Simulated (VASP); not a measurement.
# Ta5F2 (P-3m1) in VASP: single point with PBE

Aim: the single point of Ta5F2 with PBE.

Program: VASP 6.6.1. These are calculated values, not measurements. Logs are shortened: lines on timing, memory, paths and dates and some standing lists are left out, and cuts for length are marked.

## Step 1: The cell of the first run

The typed cell holds 7 atoms: a = 5.365 Å, b = 5.365 Å, c = 5.003 Å, α = 90.00°, β = 90.00°, γ = 120.00°.

The cell was generated, and may not be a known phase.

## Step 2: Single point, PBE

The input, INCAR:

```
SYSTEM = Ta5F2
ALGO = Normal ; EDIFF = 1E-6
ENCUT = 600 ; GGA = PE
GGA_COMPAT = .False. ; ISIF = 2
ISMEAR = 0 ; LASPH = .True.
LCHARG = .False. ; LREAL = .False.
LWAVE = .False. ; NBANDS = 44
NELM = 120 ; PREC = Accurate
SIGMA = 0.2
```

The input, KPOINTS:

```
k-points
0
Gamma
  4 4 3
  0 0 0
```

The input, POSCAR:

```
Ta5F2
1.0
    5.3654431962     -0.0000000031      0.0000000000
   -2.6827215954      4.6466101120      0.0000000000
    0.0000000000      0.0000000000      5.0028518754
Ta F
5 2
Direct
    0.5000000000      0.0000000000      0.5000000000
    0.0000000000      0.5000000000      0.5000000000
    0.5000000000      0.5000000000      0.5000000000
    0.3333333333      0.6666666667      0.9990050677
    0.6666666667      0.3333333333      0.0009949323
    0.0000000000      0.0000000000      0.0000000000
    0.0000000000      0.0000000000      0.5000000000
```

Potentials or basis: VASP PAW PBE potentials, release 64 (Ta_pv, F).

On the command line:

```console
$ cat potpaw_PBE.64/Ta_pv/POTCAR potpaw_PBE.64/F/POTCAR > POTCAR
$ mpirun -np 1 vasp_std > vasp.out
```

OUTCAR:

```text
SYSTEM = Ta5F2
   EDIFF = 1E-6
   ENCUT = 600
   GGA = PE
   ISIF = 2
   ISMEAR = 0
   LASPH = .True.
   LREAL = .False.
   NELM = 120
   PREC = Accurate

 ion  position               nearest neighbor table
   1  0.500  0.000  0.500-   3 2.68   3 2.68   2 2.68   2 2.68   7 2.68   7 2.68   4 2.94   5 2.94
                             4 2.95   5 2.95
   2  0.000  0.500  0.500-   7 2.68   7 2.68   1 2.68   1 2.68   3 2.68   3 2.68   4 2.94   5 2.94
                             4 2.95   5 2.95
   3  0.500  0.500  0.500-   1 2.68   1 2.68   7 2.68   7 2.68   2 2.68   2 2.68   4 2.94   5 2.94
                             4 2.95   5 2.95
   4  0.333  0.667  0.999-   1 2.94   2 2.94   3 2.94   1 2.95   2 2.95   3 2.95   5 3.10   5 3.10
                             5 3.10
   5  0.667  0.333  0.001-   1 2.94   2 2.94   3 2.94   1 2.95   2 2.95   3 2.95   4 3.10   4 3.10
                             4 3.10
   6  0.000  0.000  0.000-
   7  0.000  0.000  0.500-   2 2.68   2 2.68   3 2.68   3 2.68   1 2.68   1 2.68

  LATTYP: Found a hexagonal cell.
 ALAT       =     5.3654431962
 C/A-ratio  =     0.9324209935

  Lattice vectors:

 A1 = (   5.3654431962,  -0.0000000031,   0.0000000000)
 A2 = (  -2.6827215954,   4.6466101120,   0.0000000000)
 A3 = (   0.0000000000,   0.0000000000,   5.0028518754)

Analysis of symmetry for initial positions (statically):
=====================================================================
 Subroutine PRICEL returns:
 Original cell was already a primitive cell.

 Routine SETGRP: Setting up the symmetry group for a
 hexagonal supercell.

 Subroutine GETGRP returns: Found 12 space group operations
 (whereof 12 operations were pure point group operations)
 out of a pool of 24 trial point group operations.

The static configuration has the point symmetry D_3d.

Analysis of symmetry for dynamics (positions and initial velocities):
=====================================================================
 Subroutine PRICEL returns:
 Original cell was already a primitive cell.

 Routine SETGRP: Setting up the symmetry group for a
 hexagonal supercell.

 Subroutine GETGRP returns: Found 12 space group operations
 (whereof 12 operations were pure point group operations)
 out of a pool of 24 trial point group operations.

The dynamic configuration has the point symmetry D_3d.

 Subroutine INISYM returns: Found 12 space group operations
 (whereof 12 operations are pure point group operations),
 and found     1 'primitive' translations

----------------------------------------------------------------------------------------

                                     Primitive cell

  volume of cell :     124.7267

  direct lattice vectors                    reciprocal lattice vectors
     5.365443196 -0.000000003  0.000000000     0.186377893  0.107605327  0.000000000
    -2.682721595  4.646610112  0.000000000     0.000000000  0.215210654  0.000000000
     0.000000000  0.000000000  5.002851875     0.000000000  0.000000000  0.199885990

  length of vectors
     5.365443196  5.365443196  5.002851875     0.215210654  0.215210654  0.199885990

  position of ions in fractional coordinates (direct lattice)
     0.500000000  0.000000000  0.500000000
     1.000000000  0.500000000  0.500000000
     0.500000000  0.500000000  0.500000000
     0.333333333  0.666666667  0.999005068
     0.666666667  0.333333333  0.000994932
     0.000000000  0.000000000  0.000000000
     0.000000000  0.000000000  0.500000000

  ion indices of the primitive-cell ions
   primitive index   ion index
                 1           1
                 2           2
                 3           3
                 4           4
                 5           5
                 6           6
                 7           7

----------------------------------------------------------------------------------------

 KPOINTS: k-points

Automatic generation of k-mesh.
 Grid dimensions read from file:
 generate k-points for:    4    4    3

 Generating k-lattice:

  Cartesian coordinates                     Fractional coordinates (reciprocal lattice)
     0.046594473  0.026901332  0.000000000     0.250000000 -0.000000000  0.000000000
     0.000000000  0.053802663  0.000000000     0.000000000  0.250000000  0.000000000
     0.000000000  0.000000000  0.066628663     0.000000000  0.000000000  0.333333333

  Length of vectors
     0.053802663  0.053802663  0.066628663

  Shift w.r.t. Gamma in fractional coordinates (k-lattice)
     0.000000000  0.000000000  0.000000000

 Subroutine IBZKPT returns following result:
 ===========================================

 Found      9 irreducible k-points:

 Following reciprocal coordinates:
            Coordinates               Weight
  0.000000  0.000000  0.000000      1.000000
  0.250000 -0.000000  0.000000      6.000000
  0.500000 -0.000000  0.000000      3.000000
  0.250000  0.250000  0.000000      6.000000
  0.000000  0.000000  0.333333      2.000000
  0.250000 -0.000000  0.333333      6.000000
  0.000000  0.250000  0.333333      6.000000
  0.500000 -0.000000  0.333333      6.000000
  0.250000  0.250000  0.333333     12.000000
   k-points           NKPTS =      9   k-points in BZ     NKDIM =      9   number of bands    NBANDS=     44
   number of dos      NEDOS =    301   number of ions     NIONS =      7
   total plane-waves  NPLWV =  92160
   dimension x,y,z NGX =    48 NGY =   48 NGZ =   40
   dimension x,y,z NGXF=    96 NGYF=   96 NGZF=   80
   ions per type =               5   2
   NGX,Y,Z   is equivalent  to a cutoff of  14.87, 14.87, 13.29 a.u.
   NGXF,Y,Z  is equivalent  to a cutoff of  29.75, 29.75, 26.58 a.u.
 SYSTEM =  Ta5F2
   PREC   = accura    normal or accurate (medium, high low for compatibility)
   ISTART =      0    job   : 0-new  1-cont  2-samecut
   ICHARG =      2    charge: 1-file 2-atom 10-const
   ISPIN  =      1    spin polarized calculation?
   LNONCOLLINEAR =      F non collinear calculations
   LSORBIT =      F    spin-orbit coupling
   LASPH  =      T    aspherical Exc in radial PAW
   ENCUT  =  600.0 eV  44.10 Ry    6.64 a.u.  10.72 10.72  9.99*2*pi/ulx,y,z
   NELM   =    120;   NELMIN=  2; NELMDL= -5     # of ELM steps
   EDIFF  = 0.1E-05   stopping-criterion for ELM
   LREAL  =      F    real-space projection
   EDIFFG = 0.1E-04   stopping-criterion for IOM
   NSW    =      0    number of steps for IOM
   IBRION =     -1    ionic relax: 0-MD 1-quasi-New 2-CG
   NFREE  =      0    steps in history (QN), initial steepest desc. (CG)
   ISIF   =      2    stress and relaxation
   ISYM   =      2    0-nonsym 1-usesym 2-fastsym
   POTIM  = 0.5000    time-step for ionic-motion
   TEBEG  =    0.0;   TEEND  =   0.0 temperature during run
   PSTRESS=    0.0 pullay stress
   NELECT =      69.0000    total number of electrons
   NUPDOWN=      -1.0000    fix difference up-down
   EMIN   =  10.00;   EMAX   =-10.00  energy-range for DOS
   EFERMI =   0.00;   METHOD = LEGACY
   ISMEAR =     0;   SIGMA  =   0.20  broadening in eV -4-tet -1-fermi 0-gaus
   EFERMI_NEDOS =   21; number of points for ismear=-14 and -15
   IALGO  =     38    algorithm
   IMIX   =      4    mixing-type and parameters
     AMIX     =   0.40;   BMIX     =  1.00
     AMIX_MAG =   1.60;   BMIX_MAG =  1.00
  volume/ion in A,a.u.               =      17.82       120.24
  Fermi-wavevector in a.u.,A,eV,Ry     =   1.343914  2.539629 24.573536  1.806104
  Thomas-Fermi vector in A             =   2.471949
   LORBIT       =      0    0 simple, 1 ext, 2 COOP (PROOUT), +10 PAW based schemes
   GGA     = PE    functional components
   LHFCALC =     F    Hartree Fock is set to
   AEXX    =    0.0000 exact exchange contribution
   IVDW    =     0    specifies the selected vdW correction
   LEPSILON=     F    determine dielectric tensor
   LRPA    =     F    only Hartree local field effects (RPA)
 non-spin polarized calculation
 Gauss-broadening in eV      SIGMA  =   0.20
  energy-cutoff  :      600.00
  volume of cell :      124.73
 maximum number of plane-waves:      4179
 NGX is ok and might be reduce to    48

 number of electron      68.9999989 magnetization

 Free energy of the ion-electron system (eV)
  ---------------------------------------------------
  ext. energy  EPLUGINS =         0.00000000
  ---------------------------------------------------
  free energy    TOTEN  =       -60.56395060 eV

  energy without entropy =      -60.35914110  energy(sigma->0) =      -60.46154585

 E-fermi :   3.7397     XC(G=0): -11.4015

 val. band max:        3.7395504794   @ k =   0.5000  -0.0000   0.3333
 cond. band min:       3.7575944237   @ k =   0.2500   0.2500   0.3333
 fundamental gap:      0.0180439443
 Fermi energy:         3.7397421664

 k-point     1 :       0.0000    0.0000    0.0000
  band No.  band energies     occupation
      1     -31.2438      2.00000
      2     -30.8993      2.00000
      3     -30.8993      2.00000
      4     -30.8889      2.00000
      5     -30.5716      2.00000
      6     -30.5716      2.00000
[... 36 lines left out ...]
     43       7.2818      0.00000
     44       7.2819      0.00000

 k-point     2 :       0.2500   -0.0000    0.0000
  band No.  band energies     occupation
      1     -31.0841      2.00000
      2     -30.8440      2.00000
      3     -30.8402      2.00000
      4     -30.7746      2.00000
      5     -30.5776      2.00000
      6     -30.5409      2.00000
[... 36 lines left out ...]
     43       6.8982      0.00000
     44       7.0912      0.00000

 k-point     3 :       0.5000   -0.0000    0.0000
  band No.  band energies     occupation
      1     -30.9971      2.00000
      2     -30.7581      2.00000
      3     -30.6091      2.00000
      4     -30.6057      2.00000
      5     -30.4954      2.00000
      6     -30.4881      2.00000
[... 271 lines left out ...]
     43       6.5469      0.00000
     44       6.7081      0.00000

 k-point     9 :       0.2500    0.2500    0.3333
  band No.  band energies     occupation
      1     -30.9495      2.00000
      2     -30.8189      2.00000
      3     -30.6716      2.00000
      4     -30.6285      2.00000
      5     -30.5740      2.00000
      6     -30.5189      2.00000
[... 36 lines left out ...]
     43       6.5662      0.00000
     44       7.2785      0.00000

------------------------ aborting loop because EDIFF is reached ----------------------------------------

  FORCE on cell =-STRESS in cart. coord.  units (eV):
  Direction    XX          YY          ZZ          XY          YZ          ZX
  --------------------------------------------------------------------------------------
  -------------------------------------------------------------------------------------
  Total        0.2776988      0.2776988     -0.2791479      0.0000000      0.0000000      0.0000000
  in kB        3.5671812      3.5671812     -3.5857953      0.0000000      0.0000000      0.0000000
  external PRESSURE =       1.1828557 kB  Pullay stress =       0.0000000 kB

 VOLUME and BASIS-vectors are now :
 -----------------------------------------------------------------------------
  energy-cutoff  :      600.00
  volume of cell :      124.73
      direct lattice vectors                 reciprocal lattice vectors
     5.365443196 -0.000000003  0.000000000     0.186377893  0.107605327  0.000000000
    -2.682721595  4.646610112  0.000000000     0.000000000  0.215210654  0.000000000
     0.000000000  0.000000000  5.002851875     0.000000000  0.000000000  0.199885990

 POSITION                                       TOTAL-FORCE (eV/Angst)
 -----------------------------------------------------------------------------------
      2.68272     -0.00000      2.50143        -0.000000      0.000000      0.000000
     -1.34136      2.32331      2.50143        -0.000000      0.000000      0.000000
      1.34136      2.32331      2.50143        -0.000000      0.000000      0.000000
      0.00000      3.09774      4.99787         0.000000      0.000000      0.033478
      2.68272      1.54887      0.00498        -0.000000     -0.000000     -0.033478
      0.00000      0.00000      0.00000        -0.000000      0.000000      0.000000
      0.00000      0.00000      2.50143        -0.000000      0.000000      0.000000
 -----------------------------------------------------------------------------------
    total drift:                               -0.000000      0.000000     -0.000000

  FREE ENERGIE OF THE ION-ELECTRON SYSTEM (eV)
  ---------------------------------------------------
  free  energy   TOTEN  =       -60.5639506034 eV

  energy  without entropy=      -60.3591410989  energy(sigma->0) =      -60.46154585
```

It took 78 s on 1 thread of Intel Xeon 8481C, shared host; peak memory 0.3 GiB.

Results:

```yaml
Free_energy: -60.5640 eV
Pressure: 0.1 GPa
Largest_force: 0.033 eV/Å
Band_gap_on_the_k_mesh: zero (an odd number of electrons rules out a gap without spin polarisation)
```

Forces in eV/Å, atoms in the order of the input:
```
Ta   0.000  0.000  0.000
Ta   0.000  0.000  0.000
Ta   0.000  0.000  0.000
Ta   0.000  0.000  0.033
Ta   0.000  0.000 -0.033
F    0.000  0.000  0.000
F    0.000  0.000  0.000
```

Stress tensor (GPa, compression positive):
```
 0.36  0.00  0.00
 0.00  0.36  0.00
 0.00  0.00 -0.36
```

Caveat: the k points lie up to 0.42 Å⁻¹ apart, too coarse for converged energies and pressures of a metal; spin-orbit coupling is left out, which moves the levels of the heavy elements.
